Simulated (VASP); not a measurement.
Te2W, 3 atoms in the cell. The cell holds a slab with vacuum, 3 atoms: a = 3.480 Å, b = 3.480 Å, c = 24.300 Å, α = 90.00°, β = 90.00°, γ = 120.00°. 

```yaml
Program: VASP 6.6.1
Task: single point
Functional: PBEsol
Dispersion: D3(BJ)
Potentials_or_basis: VASP PAW PBE potentials, release 64 (Te, W_sv)
Cutoff: 400 eV
k_mesh: 12 × 12 × 1
Occupations: gaussian, width 0.04 eV
Spin: no spin polarisation
Dipole_correction: yes
Further_INCAR_settings: ALGO = Normal; EDIFF = 1e-06; NBANDS = 20; NELMDL = -8
```

Potentials or basis: VASP PAW PBE potentials, release 64 (Te, W_sv).

Run with:

```bash
$ cat potpaw_PBE.64/Te/POTCAR potpaw_PBE.64/W_sv/POTCAR > POTCAR
$ mpirun -np 1 vasp_std > vasp.out
```

Hardware: 1 thread of Intel Xeon 8481C, on a shared host.

How long does it take, and how much memory?

Run time: 3.3 min on 1 thread of Intel Xeon 8481C (shared host), peak memory 0.3 GiB. Counts: scf iterations 25, k points 19.
